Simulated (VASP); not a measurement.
# Ti (P6_3/mmc) in VASP: notebook, part 2 of 2

VASP 6.6.1. Earlier steps stand in the parts before.

## (3) Single point, revPBE, collinear spin

This run uses another cell than the first one, of 17.77 Å³/atom.

Input file INCAR:

```
PREC = Accurate ; ENCUT = 500
EDIFF = 1E-6 ; ISMEAR = -1
SIGMA = 0.1 ; LREAL = False
LASPH = True ; NELM = 200
ALGO = Normal ; ISIF = 2
LWAVE = False ; LCHARG = True
ISPIN = 2 ; MAGMOM = 1 1
LORBIT = 11 ; LMAXMIX = 4
GGA = RE ; LELF = True
LVHAR = True ; NBANDS = 23
GGA_COMPAT = False
```

Input file KPOINTS:

```
regular mesh
0
Gamma
  6 6 4
```

Input file POSCAR:

```
Ti
1.0
    2.9598162609      0.0000000000      0.0000000000
   -1.4799081304      2.5632760724      0.0000000000
    0.0000000000      0.0000000000      4.6832121760
Ti
2
Direct
    0.3333333333      0.6666666667      0.2500000000
    0.6666666667      0.3333333333      0.7500000000
```

Potentials or basis: VASP PAW PBE potentials, release 64 (Ti_sv).

On the command line:

```console
$ cat potpaw_PBE.64/Ti_sv/POTCAR > POTCAR
$ mpirun -np 1 vasp_std > vasp.out
```

OUTCAR:

```text
PREC = Accurate
   ENCUT = 500
   EDIFF = 1E-6
   ISMEAR = -1
   LREAL = False
   LASPH = True
   NELM = 200
   ISIF = 2
   ISPIN = 2
   LORBIT = 11
   GGA = RE

 ion  position               nearest neighbor table
   1  0.333  0.667  0.250-   2 2.90   2 2.90   2 2.90   2 2.90   2 2.90   2 2.90
   2  0.667  0.333  0.750-   1 2.90   1 2.90   1 2.90   1 2.90   1 2.90   1 2.90

  LATTYP: Found a hexagonal cell.
 ALAT       =     2.9598162609
 C/A-ratio  =     1.5822644932

  Lattice vectors:

 A1 = (   2.9598162609,   0.0000000000,   0.0000000000)
 A2 = (  -1.4799081304,   2.5632760724,   0.0000000000)
 A3 = (   0.0000000000,   0.0000000000,   4.6832121760)

Analysis of symmetry for initial positions (statically):
=====================================================================
 Subroutine PRICEL returns:
 Original cell was already a primitive cell.

 Routine SETGRP: Setting up the symmetry group for a
 hexagonal supercell.

 Subroutine GETGRP returns: Found 24 space group operations
 (whereof 12 operations were pure point group operations)
 out of a pool of 24 trial point group operations.

The static configuration has the point symmetry D_3d.
 The point group associated with its full space group is D_6h.

Analysis of symmetry for dynamics (positions and initial velocities):
=====================================================================
 Subroutine PRICEL returns:
 Original cell was already a primitive cell.

 Routine SETGRP: Setting up the symmetry group for a
 hexagonal supercell.

 Subroutine GETGRP returns: Found 24 space group operations
 (whereof 12 operations were pure point group operations)
 out of a pool of 24 trial point group operations.

The dynamic configuration has the point symmetry D_3d.
 The point group associated with its full space group is D_6h.

Analysis of structural, dynamic, and magnetic symmetry:
=====================================================================
 Subroutine PRICEL returns:
 Original cell was already a primitive cell.

 Routine SETGRP: Setting up the symmetry group for a
 hexagonal supercell.

 Subroutine GETGRP returns: Found 24 space group operations
 (whereof 12 operations were pure point group operations)
 out of a pool of 24 trial point group operations.

The overall configuration has the point symmetry D_3d.
 The point group associated with its full space group is D_6h.

 Subroutine INISYM returns: Found 24 space group operations
 (whereof 12 operations are pure point group operations),
 and found     1 'primitive' translations

----------------------------------------------------------------------------------------

                                     Primitive cell

  volume of cell :      35.5307

  direct lattice vectors                    reciprocal lattice vectors
     2.959816261  0.000000000  0.000000000     0.337858810  0.195062875  0.000000000
    -1.479908130  2.563276072  0.000000000     0.000000000  0.390125750  0.000000000
     0.000000000  0.000000000  4.683212176     0.000000000  0.000000000  0.213528656

  length of vectors
[... 68 lines left out ...]
 SYSTEM =  unknown system
   PREC   = accura    normal or accurate (medium, high low for compatibility)
   ISTART =      0    job   : 0-new  1-cont  2-samecut
   ICHARG =      2    charge: 1-file 2-atom 10-const
   ISPIN  =      2    spin polarized calculation?
   LNONCOLLINEAR =      F non collinear calculations
   LSORBIT =      F    spin-orbit coupling
   LASPH  =      T    aspherical Exc in radial PAW
   ENCUT  =  500.0 eV  36.75 Ry    6.06 a.u.   5.40  5.40  8.54*2*pi/ulx,y,z
   NELM   =    200;   NELMIN=  2; NELMDL= -5     # of ELM steps
   EDIFF  = 0.1E-05   stopping-criterion for ELM
   LREAL  =      F    real-space projection
   EDIFFG = 0.1E-04   stopping-criterion for IOM
   NSW    =      0    number of steps for IOM
   IBRION =     -1    ionic relax: 0-MD 1-quasi-New 2-CG
   NFREE  =      0    steps in history (QN), initial steepest desc. (CG)
   ISIF   =      2    stress and relaxation
   ISYM   =      2    0-nonsym 1-usesym 2-fastsym
   POTIM  = 0.5000    time-step for ionic-motion
   TEBEG  =    0.0;   TEEND  =   0.0 temperature during run
   PSTRESS=    0.0 pullay stress
   NELECT =      24.0000    total number of electrons
   NUPDOWN=      -1.0000    fix difference up-down
   EMIN   =  10.00;   EMAX   =-10.00  energy-range for DOS
   EFERMI =   0.00;   METHOD = LEGACY
   ISMEAR =    -1;   SIGMA  =   0.10  broadening in eV -4-tet -1-fermi 0-gaus
   EFERMI_NEDOS =   21; number of points for ismear=-14 and -15
   IALGO  =     38    algorithm
   IMIX   =      4    mixing-type and parameters
     AMIX     =   0.40;   BMIX     =  1.00
     AMIX_MAG =   1.60;   BMIX_MAG =  1.00
  volume/ion in A,a.u.               =      17.77       119.89
  Fermi-wavevector in a.u.,A,eV,Ry     =   1.436406  2.714414 28.072392  2.063263
  Thomas-Fermi vector in A             =   2.555598
   LORBIT       =     11    0 simple, 1 ext, 2 COOP (PROOUT), +10 PAW based schemes
   GGA     = RE    functional components
   LHFCALC =     F    Hartree Fock is set to
   AEXX    =    0.0000 exact exchange contribution
   IVDW    =     0    specifies the selected vdW correction
   LEPSILON=     F    determine dielectric tensor
   LRPA    =     F    only Hartree local field effects (RPA)
 spin polarized calculation
  energy-cutoff  :      500.00
  volume of cell :       35.53
 maximum number of plane-waves:       929
 NGX is ok and might be reduce to    24

 number of electron      24.0000004 magnetization      -0.0085834

 number of electron      24.0000004 magnetization       0.0010195

 Free energy of the ion-electron system (eV)
  ---------------------------------------------------
  ext. energy  EPLUGINS =         0.00000000
  ---------------------------------------------------
  free energy    TOTEN  =       -15.06954244 eV

  energy without entropy =      -14.98342100  energy(sigma->0) =      -15.02648172

 E-fermi :   8.1947     XC(G=0): -11.3110

 val. band max:        8.1881324399   @ k =   0.1667   0.0000   0.0000
 cond. band min:       8.2069960641   @ k =   0.3333   0.3333   0.2500
 fundamental gap:      0.0188636242
 Fermi energy:         8.1947265901

 spin component 1

 k-point     1 :       0.0000    0.0000    0.0000
  band No.  band energies     occupation
      1     -48.8082      1.00000
      2     -48.6843      1.00000
      3     -25.3092      1.00000
      4     -24.7290      1.00000
      5     -24.7290      1.00000
      6     -24.6535      1.00000
[... 535 lines left out ...]
     22      16.2121      0.00000
     23      17.4575      0.00000
 Fermi energy:         8.1947265901

 spin component 2

 k-point     1 :       0.0000    0.0000    0.0000
  band No.  band energies     occupation
      1     -48.8078      1.00000
      2     -48.6839      1.00000
      3     -25.3088      1.00000
      4     -24.7287      1.00000
      5     -24.7287      1.00000
      6     -24.6531      1.00000
[... 535 lines left out ...]
     22      16.2125      0.00000
     23      17.4578      0.00000

------------------------ aborting loop because EDIFF is reached ----------------------------------------

  FORCE on cell =-STRESS in cart. coord.  units (eV):
  Direction    XX          YY          ZZ          XY          YZ          ZX
  --------------------------------------------------------------------------------------
  -------------------------------------------------------------------------------------
  Total       -0.0983579     -0.0983579      0.1156694     -0.0000000      0.0000000      0.0000000
  in kB       -4.4352266     -4.4352266      5.2158498     -0.0000000      0.0000000      0.0000000
  external PRESSURE =      -1.2182011 kB  Pullay stress =       0.0000000 kB

 VOLUME and BASIS-vectors are now :
 -----------------------------------------------------------------------------
  energy-cutoff  :      500.00
  volume of cell :       35.53
      direct lattice vectors                 reciprocal lattice vectors
     2.959816261  0.000000000  0.000000000     0.337858810  0.195062875  0.000000000
    -1.479908130  2.563276072  0.000000000     0.000000000  0.390125750  0.000000000
     0.000000000  0.000000000  4.683212176     0.000000000  0.000000000  0.213528656

 POSITION                                       TOTAL-FORCE (eV/Angst)
 -----------------------------------------------------------------------------------
     -0.00000      1.70885      1.17080         0.000000      0.000000      0.000000
      1.47991      0.85443      3.51241        -0.000000      0.000000      0.000000
 -----------------------------------------------------------------------------------
    total drift:                               -0.000000      0.000000     -0.000000

  FREE ENERGIE OF THE ION-ELECTRON SYSTEM (eV)
  ---------------------------------------------------
  free  energy   TOTEN  =       -15.0695424413 eV

  energy  without entropy=      -14.9834210010  energy(sigma->0) =      -15.02648172

 total charge

# of ion       s       p       d       tot
------------------------------------------
    1        2.243   6.117   1.858  10.217
    2        2.243   6.117   1.858  10.217
--------------------------------------------------
tot          4.485  12.234   3.716  20.435

 magnetization (x)

# of ion       s       p       d       tot
------------------------------------------
    1       -0.000   0.000   0.000   0.000
    2       -0.000   0.000   0.000   0.000
--------------------------------------------------
tot         -0.000   0.000   0.000   0.000
```

OSZICAR:

```text
N       E                     dE             d eps       ncg     rms          rms(c)
DAV:   1     0.274343956800E+03    0.27434E+03   -0.12030E+04  1940   0.126E+03
DAV:   2     0.139627600758E+02   -0.26038E+03   -0.25257E+03  1981   0.383E+02
DAV:   3    -0.156932871151E+02   -0.29656E+02   -0.29223E+02  3684   0.106E+02
DAV:   4    -0.167698326426E+02   -0.10765E+01   -0.10758E+01  2105   0.210E+01
DAV:   5    -0.167963256869E+02   -0.26493E-01   -0.26491E-01  2683   0.284E+00    0.133E+01
DAV:   6    -0.150002913633E+02    0.17960E+01   -0.50265E+00  2165   0.228E+01    0.344E+00
DAV:   7    -0.150397379996E+02   -0.39447E-01   -0.45448E-01  2661   0.492E+00    0.248E+00
DAV:   8    -0.150565386008E+02   -0.16801E-01   -0.35083E-02  2143   0.165E+00    0.143E+00
DAV:   9    -0.150670664439E+02   -0.10528E-01   -0.25725E-02  2114   0.134E+00    0.499E-01
DAV:  10    -0.150693512222E+02   -0.22848E-02   -0.52141E-03  2619   0.485E-01    0.775E-02
DAV:  11    -0.150695237563E+02   -0.17253E-03   -0.24188E-04  2471   0.121E-01    0.410E-02
DAV:  12    -0.150695481200E+02   -0.24364E-04   -0.87741E-05  2321   0.667E-02    0.977E-03
DAV:  13    -0.150695431669E+02    0.49531E-05   -0.12789E-05  2549   0.253E-02    0.769E-03
DAV:  14    -0.150695424413E+02    0.72563E-06   -0.91586E-07  1584   0.815E-03
   1 F= -.15069542E+02 E0= -.15026482E+02  d E =-.861214E-01  mag=    -0.0000
```

stdout:

```text
POSCAR found type information on POSCAR Ti
 POSCAR found :  1 types and       2 ions
 scaLAPACK will be used
 -----------------------------------------------------------------------------
|                                                                             |
|                                                                             |
|     You enforced a specific xc type in the INCAR file but a different       |
|     I HOPE YOU KNOW WHAT YOU ARE DOING!                                     |
|                                                                             |
 -----------------------------------------------------------------------------

 LDA part: xc-table for (Slater+PW92), standard interpolation
 POSCAR, INCAR and KPOINTS ok, starting setup
 FFT: planning ... GRIDC
 FFT: planning ... GRID_SOFT
 FFT: planning ... GRID
 WAVECAR not read
 entering main loop
```

Run time: 31 s. Hardware: 1 thread of Intel Xeon 8481C, shared host; peak memory 0.17 GiB.

Results:

```
Free energy                                           : -15.0695 eV
Pressure                                              : -0.1 GPa
Band gap on the k mesh                                : zero (filled and empty bands overlap)
Net moment                                            : 0.00 μB per cell
Valence electrons inside the program's atomic spheres : Ti 10.22
```

Stress tensor (GPa, compression positive):
```
-0.44  0.00  0.00
 0.00 -0.44  0.00
 0.00  0.00  0.52
```

Levels at points of the mesh, in eV from the Fermi level:
Spin up:
```
           k point  band 9  band 10  band 11  band 12  band 13  band 14  band 15  band 16
(0.00, 0.00, 0.00)   -6.18    -2.64     0.69     0.76     0.76     0.88     1.24     1.24
(0.50, 0.00, 0.00)   -2.33    -2.10    -1.79    -0.68     0.48     0.62     1.15     3.23
(0.00, 0.00, 0.50)   -4.35    -4.35     0.09     0.09     0.67     0.67     0.67     0.67
(0.50, 0.00, 0.50)   -2.49    -2.49    -0.79    -0.79     1.25     1.25     1.69     1.69
```
Spin down:
```csv
k point,band 8,band 9,band 10,band 11,band 12,band 13,band 14,band 15,band 16,band 17
"(0.00, 0.00, 0.00)",-32.83,-6.18,-2.64,0.69,0.76,0.76,0.88,1.24,1.24,1.59
"(0.50, 0.00, 0.00)",-32.90,-2.33,-2.10,-1.79,-0.68,0.48,0.62,1.15,3.23,3.46
"(0.00, 0.00, 0.50)",-32.88,-4.35,-4.35,0.09,0.09,0.67,0.67,0.67,0.67,2.73
"(0.50, 0.00, 0.50)",-32.98,-2.49,-2.49,-0.79,-0.79,1.25,1.25,1.69,1.69,3.37
```

Caveat: the k points lie up to 0.41 Å⁻¹ apart, too coarse for converged energies and pressures of a metal; the PAW data sets were made with another functional, which shifts forces and pressure a little.
